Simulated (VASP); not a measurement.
# BaTiO3 (Amm2) in VASP: single point with LDA

Aim: the single point of BaTiO3 with LDA.

Everything below comes from runs of VASP 6.6.1. Logs are shortened: lines on timing, memory, paths and dates and some standing lists are left out, and cuts for length are marked.

### Step 1. The cell of the first run

Symmetry: Amm2, No. 38, orthorhombic system. Conventional cell: a = 3.923 Å, b = 5.589 Å, c = 5.599 Å, α = 90.00°, β = 90.00°, γ = 90.00°. Within 3.6 Å of Ba (site symmetry mm2) lie 12 O at 2.73 to 2.87 Å and 8 Ti at 3.37 to 3.47 Å. Within 2.5 Å of Ti (site symmetry mm2) lie 6 O at 1.87 to 2.09 Å. O (site symmetry mm2) has 2 Ti at 1.97 Å within 2.6 Å. Within 2.5 Å of O (site symmetry m) lie 2 Ti at 1.87 to 2.09 Å.

### Step 2. Single point, LDA

INCAR

```
  PREC = Accurate
  ENCUT = 1340
  EDIFF = 1E-6
  ISMEAR = -1
  SIGMA = 0.02
  LREAL = False
  LASPH = True
  NELM = 120
  ALGO = Normal
  ISIF = 2
  LWAVE = False
  LCHARG = False
  GGA = CA
  NBANDS = 28
  GGA_COMPAT = False
```

KPOINTS

```
regular mesh
0
Gamma
  6 6 6
```

POSCAR

```
BaTiO3
1.0
    3.9229319650      0.0000000000      0.0000000000
    0.0000000000      2.7943851004      2.7992997216
    0.0000000000     -2.7943851004      2.7992997216
Ba Ti O
1 1 3
Direct
    0.0000000000      0.0051661922      0.0051661922
    0.5000000000      0.5153956684      0.5153956684
    0.0000000000      0.4932200566      0.4932200566
    0.5000000000      0.4944592151      0.9886388678
    0.5000000000      0.9886388678      0.4944592151
```

Potentials or basis: VASP PAW LDA potentials, release 64 (Ba_sv, Ti_sv, O_h).

On the command line:

```bash
$ cat potpaw_LDA.64/Ba_sv/POTCAR potpaw_LDA.64/Ti_sv/POTCAR potpaw_LDA.64/O_h/POTCAR > POTCAR
$ mpirun -np 1 vasp_std > vasp.out
```

OUTCAR:

```text
PREC = Accurate
   ENCUT = 1340
   EDIFF = 1E-6
   ISMEAR = -1
   LREAL = False
   LASPH = True
   NELM = 120
   ISIF = 2
   GGA = CA

 ion  position               nearest neighbor table
   1  0.000  0.005  0.005-   3 2.73   4 2.76   5 2.76   4 2.76   5 2.76   3 2.80   3 2.80   5 2.82
                             4 2.82   5 2.82   4 2.82   3 2.87   2 3.37   2 3.37   2 3.41   2 3.41
   2  0.500  0.515  0.515-   4 1.87   5 1.87   3 1.97   3 1.97   5 2.09   4 2.09   1 3.37   1 3.37
                             1 3.41   1 3.41   1 3.41   1 3.41   1 3.47   1 3.47
   3  0.000  0.493  0.493-   2 1.97   2 1.97   1 2.73   1 2.80   1 2.80   1 2.87
   4  0.500  0.494  0.989-   2 1.87   2 2.09   1 2.76   1 2.76   1 2.82   1 2.82
   5  0.500  0.989  0.494-   2 1.87   2 2.09   1 2.76   1 2.76   1 2.82   1 2.82

  LATTYP: Found a base centered orthorhombic cell.
 ALAT       =     5.5887702008
 B/A-ratio  =     1.0017587487
 C/A-ratio  =     0.7019311627

  Lattice vectors:

 A1 = (   0.0000000000,   2.7943851004,  -2.7992997216)
 A2 = (   0.0000000000,   2.7943851004,   2.7992997216)
 A3 = (   3.9229319650,   0.0000000000,   0.0000000000)

Analysis of symmetry for initial positions (statically):
=====================================================================
 Subroutine PRICEL returns:
 Original cell was already a primitive cell.

 Routine SETGRP: Setting up the symmetry group for a
 base centered orthorhombic supercell.

 Subroutine GETGRP returns: Found  4 space group operations
 (whereof  4 operations were pure point group operations)
 out of a pool of  8 trial point group operations.

The static configuration has the point symmetry C_2v.

Analysis of symmetry for dynamics (positions and initial velocities):
=====================================================================
 Subroutine PRICEL returns:
 Original cell was already a primitive cell.

 Routine SETGRP: Setting up the symmetry group for a
 base centered orthorhombic supercell.

 Subroutine GETGRP returns: Found  4 space group operations
 (whereof  4 operations were pure point group operations)
 out of a pool of  8 trial point group operations.

The dynamic configuration has the point symmetry C_2v.

 Subroutine INISYM returns: Found  4 space group operations
 (whereof  4 operations are pure point group operations),
 and found     1 'primitive' translations

----------------------------------------------------------------------------------------

                                     Primitive cell

  volume of cell :      61.3729

  direct lattice vectors                    reciprocal lattice vectors
     3.922931965  0.000000000  0.000000000     0.254911380  0.000000000  0.000000000
     0.000000000  2.794385100  2.799299722     0.000000000  0.178930241  0.178616100
     0.000000000 -2.794385100  2.799299722     0.000000000 -0.178930241  0.178616100

  length of vectors
     3.922931965  3.955333996  3.955333996     0.254911380  0.252823540  0.252823540

  position of ions in fractional coordinates (direct lattice)
     0.000000000  0.005166192  0.005166192
     0.500000000  0.515395668  0.515395668
     0.000000000  0.493220057  0.493220057
     0.500000000  0.494459215  0.988638868
     0.500000000  0.988638868  0.494459215

  ion indices of the primitive-cell ions
   primitive index   ion index
                 1           1
                 2           2
                 3           3
                 4           4
                 5           5

----------------------------------------------------------------------------------------

 KPOINTS: regular mesh

Automatic generation of k-mesh.
 Grid dimensions read from file:
 generate k-points for:    6    6    6

 Generating k-lattice:

  Cartesian coordinates                     Fractional coordinates (reciprocal lattice)
     0.042485230  0.000000000  0.000000000     0.166666667  0.000000000  0.000000000
     0.000000000  0.029821707  0.029769350     0.000000000  0.166666667  0.000000000
     0.000000000 -0.029821707  0.029769350     0.000000000  0.000000000  0.166666667

  Length of vectors
     0.042485230  0.042137257  0.042137257

  Shift w.r.t. Gamma in fractional coordinates (k-lattice)
     0.000000000  0.000000000  0.000000000

 Subroutine IBZKPT returns following result:
 ===========================================

 Found     52 irreducible k-points:

 Following reciprocal coordinates:
            Coordinates               Weight
  0.000000  0.000000  0.000000      1.000000
  0.166667  0.000000  0.000000      2.000000
  0.333333  0.000000  0.000000      2.000000
  0.500000  0.000000  0.000000      1.000000
  0.000000  0.166667  0.000000      4.000000
  0.166667  0.166667  0.000000      8.000000
[... 16 lines left out ...]
  0.333333  0.333333  0.166667      8.000000
  0.500000  0.333333  0.166667      4.000000
 [... further k-points ...]
   k-points           NKPTS =     52   k-points in BZ     NKDIM =     52   number of bands    NBANDS=     28
   number of dos      NEDOS =    301   number of ions     NIONS =      5
   total plane-waves  NPLWV = 110592
   dimension x,y,z NGX =    48 NGY =   48 NGZ =   48
   dimension x,y,z NGXF=    96 NGYF=   96 NGZF=   96
   ions per type =               1   1   3
   NGX,Y,Z   is equivalent  to a cutoff of  20.34, 20.17, 20.17 a.u.
   NGXF,Y,Z  is equivalent  to a cutoff of  40.68, 40.35, 40.35 a.u.
 SYSTEM =  unknown system
   PREC   = accura    normal or accurate (medium, high low for compatibility)
   ISTART =      0    job   : 0-new  1-cont  2-samecut
   ICHARG =      2    charge: 1-file 2-atom 10-const
   ISPIN  =      1    spin polarized calculation?
   LNONCOLLINEAR =      F non collinear calculations
   LSORBIT =      F    spin-orbit coupling
   LASPH  =      T    aspherical Exc in radial PAW
   ENCUT  = 1340.0 eV  98.49 Ry    9.92 a.u.  11.71 11.81 11.81*2*pi/ulx,y,z
   NELM   =    120;   NELMIN=  2; NELMDL= -5     # of ELM steps
   EDIFF  = 0.1E-05   stopping-criterion for ELM
   LREAL  =      F    real-space projection
   EDIFFG = 0.1E-04   stopping-criterion for IOM
   NSW    =      0    number of steps for IOM
   IBRION =     -1    ionic relax: 0-MD 1-quasi-New 2-CG
   NFREE  =      0    steps in history (QN), initial steepest desc. (CG)
   ISIF   =      2    stress and relaxation
   ISYM   =      2    0-nonsym 1-usesym 2-fastsym
   POTIM  = 0.5000    time-step for ionic-motion
   TEBEG  =    0.0;   TEEND  =   0.0 temperature during run
   PSTRESS=    0.0 pullay stress
   NELECT =      40.0000    total number of electrons
   NUPDOWN=      -1.0000    fix difference up-down
   EMIN   =  10.00;   EMAX   =-10.00  energy-range for DOS
   EFERMI =   0.00;   METHOD = LEGACY
   ISMEAR =    -1;   SIGMA  =   0.02  broadening in eV -4-tet -1-fermi 0-gaus
   EFERMI_NEDOS =   21; number of points for ismear=-14 and -15
   IALGO  =     38    algorithm
   IMIX   =      4    mixing-type and parameters
     AMIX     =   0.40;   BMIX     =  1.00
     AMIX_MAG =   1.60;   BMIX_MAG =  1.00
  volume/ion in A,a.u.               =      12.27        82.83
  Fermi-wavevector in a.u.,A,eV,Ry     =   1.419393  2.682264 27.411341  2.014677
  Thomas-Fermi vector in A             =   2.540418
   LORBIT       =      0    0 simple, 1 ext, 2 COOP (PROOUT), +10 PAW based schemes
   GGA     = CA    functional components
   LHFCALC =     F    Hartree Fock is set to
   AEXX    =    0.0000 exact exchange contribution
   IVDW    =     0    specifies the selected vdW correction
   LEPSILON=     F    determine dielectric tensor
   LRPA    =     F    only Hartree local field effects (RPA)
 non-spin polarized calculation
  energy-cutoff  :     1340.00
  volume of cell :       61.37
 maximum number of plane-waves:      6875
 NGX is ok and might be reduce to    48

 number of electron      40.0000000 magnetization

 Free energy of the ion-electron system (eV)
  ---------------------------------------------------
  ext. energy  EPLUGINS =         0.00000000
  ---------------------------------------------------
  free energy    TOTEN  =       -44.18839746 eV

  energy without entropy =      -44.18839746  energy(sigma->0) =      -44.18839746

 E-fermi :   4.7500     XC(G=0): -11.9610

 val. band max:        4.2457106798   @ k =   0.5000   0.5000   0.5000
 cond. band min:       6.2196522965   @ k =   0.0000   0.0000   0.0000
 fundamental gap:      1.9739416167
 Fermi energy:         4.7499922316

 k-point     1 :       0.0000    0.0000    0.0000
  band No.  band energies     occupation
      1     -51.3172      2.00000
      2     -27.9922      2.00000
      3     -27.9852      2.00000
      4     -27.9607      2.00000
      5     -20.3346      2.00000
      6     -12.4190      2.00000
[... 20 lines left out ...]
     27       9.2474      0.00000
     28      11.9154      0.00000

 k-point     2 :       0.1667    0.0000    0.0000
  band No.  band energies     occupation
      1     -51.3169      2.00000
      2     -27.9914      2.00000
      3     -27.9846      2.00000
      4     -27.9788      2.00000
      5     -20.2950      2.00000
      6     -12.4627      2.00000
[... 20 lines left out ...]
     27       9.7903      0.00000
     28      12.5881      0.00000

 k-point     3 :       0.3333    0.0000    0.0000
  band No.  band energies     occupation
      1     -51.3161      2.00000
      2     -28.0149      2.00000
      3     -27.9899      2.00000
      4     -27.9829      2.00000
      5     -20.2135      2.00000
      6     -12.6547      2.00000
[... 20 lines left out ...]
     27      11.1201      0.00000
     28      12.6813      0.00000

 k-point     4 :       0.5000    0.0000    0.0000
  band No.  band energies     occupation
      1     -51.3157      2.00000
      2     -28.0327      2.00000
      3     -27.9892      2.00000
      4     -27.9822      2.00000
      5     -20.1716      2.00000
      6     -12.7723      2.00000
[... 578 lines left out ...]
     27      11.8496      0.00000
     28      12.9815      0.00000

 k-point    23 :       0.3333    0.3333    0.1667
  band No.  band energies     occupation
      1     -51.3148      2.00000
      2     -28.0341      2.00000
      3     -28.0106      2.00000
      4     -28.0000      2.00000
      5     -20.1105      2.00000
      6     -12.2148      2.00000
[... 20 lines left out ...]
     27      12.6892      0.00000
     28      12.8396      0.00000

 k-point    24 :       0.5000    0.3333    0.1667
  band No.  band energies     occupation
      1     -51.3144      2.00000
      2     -28.0330      2.00000
      3     -28.0280      2.00000
      4     -27.9992      2.00000
      5     -20.0821      2.00000
      6     -12.1586      2.00000
[... 20 lines left out ...]
     27      12.5977      0.00000
     28      13.0727      0.00000

 [... further k-points ...]

------------------------ aborting loop because EDIFF is reached ----------------------------------------

  FORCE on cell =-STRESS in cart. coord.  units (eV):
  Direction    XX          YY          ZZ          XY          YZ          ZX
  --------------------------------------------------------------------------------------
  -------------------------------------------------------------------------------------
  Total        0.8445448      0.8549552      0.8745467      0.0000000      0.0000000      0.0000000
  in kB       22.0473740     22.3191435     22.8305918      0.0000000      0.0000000      0.0000000
  external PRESSURE =      22.3990364 kB  Pullay stress =       0.0000000 kB

 VOLUME and BASIS-vectors are now :
 -----------------------------------------------------------------------------
  energy-cutoff  :     1340.00
  volume of cell :       61.37
      direct lattice vectors                 reciprocal lattice vectors
     3.922931965  0.000000000  0.000000000     0.254911380  0.000000000  0.000000000
     0.000000000  2.794385100  2.799299722     0.000000000  0.178930241  0.178616100
     0.000000000 -2.794385100  2.799299722     0.000000000 -0.178930241  0.178616100

 POSITION                                       TOTAL-FORCE (eV/Angst)
 -----------------------------------------------------------------------------------
      0.00000      0.00000      0.02892         0.000000      0.000000     -0.037913
      1.96147      0.00000      2.88549         0.000000      0.000000     -0.058556
      0.00000      0.00000      2.76134         0.000000      0.000000      0.014772
      1.96147     -1.38093      4.15164         0.000000     -0.028407      0.040848
      1.96147      1.38093      4.15164         0.000000      0.028407      0.040848
 -----------------------------------------------------------------------------------
    total drift:                                0.000000     -0.000000     -0.000429

  FREE ENERGIE OF THE ION-ELECTRON SYSTEM (eV)
  ---------------------------------------------------
  free  energy   TOTEN  =       -44.1883974643 eV

  energy  without entropy=      -44.1883974643  energy(sigma->0) =      -44.18839746
```

Wall time 4 min (1 thread of Intel Xeon Platinum 8559C (Emerald Rapids), shared host); peak memory 0.52 GiB.

Results:

* Free energy: -44.1884 eV
* Pressure: 2.2 GPa
* Largest force: 0.059 eV/Å
* Band gap on the k mesh: 1.97 eV (least direct gap 2.21 eV)

Forces on the atoms (eV/Å):
```
Ba   0.000  0.000 -0.038
Ti   0.000  0.000 -0.059
O    0.000  0.000  0.015
O    0.000 -0.028  0.041
O    0.000  0.028  0.041
```

Caveat: spin-orbit coupling is left out, which moves the levels of the heavy elements. A k mesh can miss the band edges.
